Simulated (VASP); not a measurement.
# MoSe in VASP: a series of runs, part 2 of 2

VASP 6.6.1. The steps go on from the part before.

### 3 Single point, PBE, collinear spin

This run uses another cell than the first one, of 19.16 Å³/atom.

File INCAR:

```
SYSTEM = MoSe
ALGO     = Normal         ! electronic algorithm
EDIFF    = 1E-7           ! SCF threshold, eV
ENCUT    = 520            ! plane-wave cutoff, eV
GGA      = PE             ! functional
ISIF     = 2              ! what is computed and relaxed
ISMEAR   = 0              ! smearing method
ISPIN    = 2              ! spin polarisation
LASPH    = .True.         ! aspherical terms in the spheres
LCHARG   = .True.         ! write CHGCAR
LELF     = .True.         ! ELF
LMAXMIX  = 4              ! l up to which the mixer works
LORBIT   = 11             ! projections on sites
LREAL    = .False.        ! projectors in reciprocal space
LVHAR    = .True.       
LWAVE    = .False.        ! write WAVECAR
MAGMOM   = 3 -3 0 0       ! initial moments
NBANDS   = 32             ! bands
NELM     = 150            ! most SCF steps
PREC     = Accurate       ! precision mode
SIGMA    = 0.05           ! smearing width, eV
```

File KPOINTS:

```
k-points
0
Gamma
  12 12 6
  0 0 0
```

File POSCAR:

```
MoSe
1.0
    0.0000000000      2.6758016221      2.6758016221
    5.3516032442      2.6758016221      2.6758016221
    5.3516032442      5.3516032442      0.0000000000
Mo Se
2 2
Direct
    0.5000000000      0.5000000000      0.0000000000
    0.5000000000      0.5000000000      0.5000000000
    0.0000000000      0.0000000000      0.0000000000
    0.0000000000      0.0000000000      0.5000000000
```

Potentials or basis: VASP PAW PBE potentials, release 64 (Mo_sv, Se).

Started as:

```bash
$ cat potpaw_PBE.64/Mo_sv/POTCAR potpaw_PBE.64/Se/POTCAR > POTCAR
$ mpirun -np 1 vasp_std > vasp.out
```

OUTCAR:

```text
SYSTEM = MoSe
   EDIFF = 1E-7
   ENCUT = 520
   GGA = PE
   ISIF = 2
   ISMEAR = 0
   ISPIN = 2
   LASPH = .True.
   LORBIT = 11
   LREAL = .False.
   NELM = 150
   PREC = Accurate

 ion  position               nearest neighbor table
   1  0.500  0.500  0.000-   4 2.68   3 2.68   4 2.68   3 2.68   4 2.68   4 2.68
   2  0.500  0.500  0.500-   3 2.68   3 2.68   4 2.68   4 2.68   3 2.68   3 2.68
   3  0.000  0.000  0.000-   2 2.68   1 2.68   2 2.68   1 2.68   2 2.68   2 2.68
   4  0.000  0.000  0.500-   1 2.68   1 2.68   2 2.68   2 2.68   1 2.68   1 2.68

  LATTYP: Found a simple tetragonal cell.
 ALAT       =     3.7841549442
 C/A-ratio  =     1.4142135624

  Lattice vectors:

 A1 = (   0.0000000000,  -2.6758016221,   2.6758016221)
 A2 = (   0.0000000000,  -2.6758016221,  -2.6758016221)
 A3 = (   5.3516032442,   0.0000000000,   0.0000000000)

Analysis of symmetry for initial positions (statically):
=====================================================================
 Subroutine PRICEL returns following result:

  LATTYP: Found a face centered cubic cell.
 ALAT       =     5.3516032442
[... 12 lines left out ...]
 Subroutine GETGRP returns: Found 16 space group operations
 (whereof 16 operations were pure point group operations)
 out of a pool of 16 trial point group operations.

The static configuration has the point symmetry D_4h.

Analysis of symmetry for dynamics (positions and initial velocities):
=====================================================================
 Subroutine PRICEL returns following result:

  LATTYP: Found a face centered cubic cell.
 ALAT       =     5.3516032442
[... 12 lines left out ...]
 Subroutine GETGRP returns: Found 16 space group operations
 (whereof 16 operations were pure point group operations)
 out of a pool of 16 trial point group operations.

The dynamic configuration has the point symmetry D_4h.

Analysis of structural, dynamic, and magnetic symmetry:
=====================================================================
 Subroutine PRICEL returns following result:
[... 170 lines left out ...]

 val. band max:        8.8035594919   @ k =   0.5000  -0.1667   0.3333
 cond. band min:       8.8120066032   @ k =   0.4167  -0.1667   0.3333
 fundamental gap:      0.0084471114
 Fermi energy:         8.8065078251

 spin component 1

 k-point     1 :       0.0000    0.0000    0.0000
  band No.  band energies     occupation
      1     -53.1937      1.00000
      2     -51.7061      1.00000
      3     -27.4861      1.00000
      4     -27.3474      1.00000
      5     -27.3474      1.00000
      6     -25.8095      1.00000
[... 829 lines left out ...]
     31      16.2674      0.00000
     32      16.4149      0.00000

 [... further k-points ...]

 spin component 2

 k-point     1 :       0.0000    0.0000    0.0000
  band No.  band energies     occupation
      1     -53.1937      1.00000
      2     -51.7061      1.00000
      3     -27.4861      1.00000
      4     -27.3474      1.00000
      5     -27.3474      1.00000
      6     -25.8095      1.00000
[... 829 lines left out ...]
     31      16.2674      0.00000
     32      16.4149      0.00000

 [... further k-points ...]

------------------------ aborting loop because EDIFF is reached ----------------------------------------

  FORCE on cell =-STRESS in cart. coord.  units (eV):
  Direction    XX          YY          ZZ          XY          YZ          ZX
  --------------------------------------------------------------------------------------
  -------------------------------------------------------------------------------------
  Total       -0.1928337      0.3405833      0.3405833      0.0000000      0.0000000      0.0000000
  in kB       -4.0315480      7.1205290      7.1205290      0.0000000      0.0000000      0.0000000
  external PRESSURE =       3.4031700 kB  Pullay stress =       0.0000000 kB

 VOLUME and BASIS-vectors are now :
 -----------------------------------------------------------------------------
  energy-cutoff  :      520.00
  volume of cell :       76.63
      direct lattice vectors                 reciprocal lattice vectors
     0.000000000  2.675801622  2.675801622    -0.186859891  0.186859891  0.186859891
     5.351603244  2.675801622  2.675801622     0.186859891 -0.186859891  0.186859891
     5.351603244  5.351603244  0.000000000     0.000000000  0.186859891 -0.186859891

 POSITION                                       TOTAL-FORCE (eV/Angst)
 -----------------------------------------------------------------------------------
      2.67580      2.67580      2.67580         0.000000      0.000000      0.000000
      5.35160      5.35160      2.67580         0.000000      0.000000     -0.000000
      0.00000      0.00000      0.00000        -0.000000     -0.000000      0.000000
      2.67580      2.67580      0.00000        -0.000000     -0.000000      0.000000
 -----------------------------------------------------------------------------------
    total drift:                                0.000000      0.000000      0.000000

  FREE ENERGIE OF THE ION-ELECTRON SYSTEM (eV)
  ---------------------------------------------------
  free  energy   TOTEN  =       -26.9002500966 eV

  energy  without entropy=      -26.8970494009  energy(sigma->0) =      -26.89864975

 total charge

# of ion       s       p       d       tot
------------------------------------------
    1        2.209   6.078   3.976  12.263
    2        2.209   6.078   3.976  12.263
    3        1.433   2.391   0.091   3.915
    4        1.433   2.391   0.091   3.915
--------------------------------------------------
tot          7.283  16.938   8.134  32.355

 magnetization (x)

# of ion       s       p       d       tot
------------------------------------------
    1        0.030   0.018   2.241   2.289
    2       -0.030  -0.018  -2.241  -2.289
    3       -0.004  -0.005  -0.007  -0.016
    4        0.004   0.005   0.007   0.016
--------------------------------------------------
tot          0.000   0.000   0.000   0.000
```

OSZICAR:

```text
N       E                     dE             d eps       ncg     rms          rms(c)
DAV:   1     0.364202212639E+03    0.36420E+03   -0.22884E+04 13016   0.121E+03
DAV:   2    -0.147884936761E+02   -0.37899E+03   -0.36714E+03 14864   0.354E+02
DAV:   3    -0.268997518162E+02   -0.12111E+02   -0.11881E+02 15776   0.603E+01
DAV:   4    -0.270039814772E+02   -0.10423E+00   -0.10416E+00 13552   0.580E+00
DAV:   5    -0.270049210877E+02   -0.93961E-03   -0.93945E-03 15720   0.507E-01    0.184E+01
DAV:   6    -0.267515853079E+02    0.25334E+00   -0.40207E+00 13112   0.112E+01    0.850E+00
DAV:   7    -0.268871927505E+02   -0.13561E+00   -0.45446E-01 13792   0.405E+00    0.554E+00
DAV:   8    -0.268957142416E+02   -0.85215E-02   -0.24832E-02 14864   0.100E+00    0.246E+00
DAV:   9    -0.269001837671E+02   -0.44695E-02   -0.13213E-02 14280   0.647E-01    0.335E-01
DAV:  10    -0.269002025955E+02   -0.18828E-04   -0.12302E-03 15048   0.215E-01    0.142E-01
DAV:  11    -0.269002391630E+02   -0.36568E-04   -0.47568E-04 14936   0.973E-02    0.454E-02
DAV:  12    -0.269002497761E+02   -0.10613E-04   -0.50503E-05 14736   0.405E-02    0.153E-02
DAV:  13    -0.269002505225E+02   -0.74637E-06   -0.24564E-06 14240   0.905E-03    0.781E-03
DAV:  14    -0.269002500419E+02    0.48058E-06   -0.17609E-06 14872   0.648E-03    0.226E-03
DAV:  15    -0.269002500966E+02   -0.54663E-07   -0.26786E-07 12416   0.278E-03
   1 F= -.26900250E+02 E0= -.26898650E+02  d E =-.320070E-02  mag=     0.0000
```

stdout:

```text
POSCAR found type information on POSCAR MoSe
 POSCAR found :  2 types and       4 ions
 scaLAPACK will be used
 LDA part: xc-table for (Slater+PW92), standard interpolation
 POSCAR, INCAR and KPOINTS ok, starting setup
 FFT: planning ... GRIDC
 FFT: planning ... GRID_SOFT
 FFT: planning ... GRID
 WAVECAR not read
 entering main loop
```

It took 9 min on 1 thread of Intel Xeon (Emerald Rapids), shared host; peak memory 0.56 GiB.

What came out:

- Free energy: -26.9003 eV
- Pressure: 0.3 GPa
- Band gap on the k mesh: zero (filled and empty bands overlap)
- Net moment: 0.00 μB per cell
- Site moments: Mo +2.29, -2.29; Se -0.02, +0.02 μB
- Valence electrons inside the program's atomic spheres: Mo 12.26; Se 3.92

Levels at points of the mesh, in eV from the Fermi level:
Spin up:
```tsv
k point	band 17	band 18	band 19	band 20	band 21	band 22	band 23	band 24
(0.00, 0.00, 0.00)	-2.29	-2.10	-2.10	-1.77	-1.61	-1.43	-0.29	0.79
(0.50, 0.00, 0.00)	-0.94	-0.81	-0.59	0.78	1.11	1.15	2.38	2.47
(0.50, 0.50, 0.00)	-3.40	-3.40	-1.15	-0.57	-0.51	0.61	0.61	1.08
(0.00, 0.00, 0.50)	-1.59	-0.92	-0.34	-0.33	0.29	0.58	1.10	1.23
(0.50, 0.00, 0.50)	-1.19	-1.19	-0.50	-0.12	0.10	0.35	0.35	1.06
(0.00, 0.50, 0.50)	-3.24	-1.82	-1.68	-0.47	-0.47	-0.41	0.32	1.15
```
Spin down:
```tsv
k point	band 16	band 17	band 18	band 19	band 20	band 21	band 22	band 23	band 24	band 25
(0.00, 0.00, 0.00)	-2.29	-2.29	-2.10	-2.10	-1.77	-1.61	-1.43	-0.29	0.79	0.79
(0.50, 0.00, 0.00)	-5.07	-0.94	-0.81	-0.59	0.78	1.11	1.15	2.38	2.47	3.73
(0.50, 0.50, 0.00)	-3.72	-3.40	-3.40	-1.15	-0.57	-0.51	0.61	0.61	1.08	1.33
(0.00, 0.00, 0.50)	-4.85	-1.59	-0.92	-0.34	-0.33	0.29	0.58	1.10	1.23	3.48
(0.50, 0.00, 0.50)	-5.34	-1.19	-1.19	-0.50	-0.12	0.10	0.35	0.35	1.06	1.41
(0.00, 0.50, 0.50)	-3.47	-3.24	-1.82	-1.68	-0.47	-0.47	-0.41	0.32	1.15	1.15
```
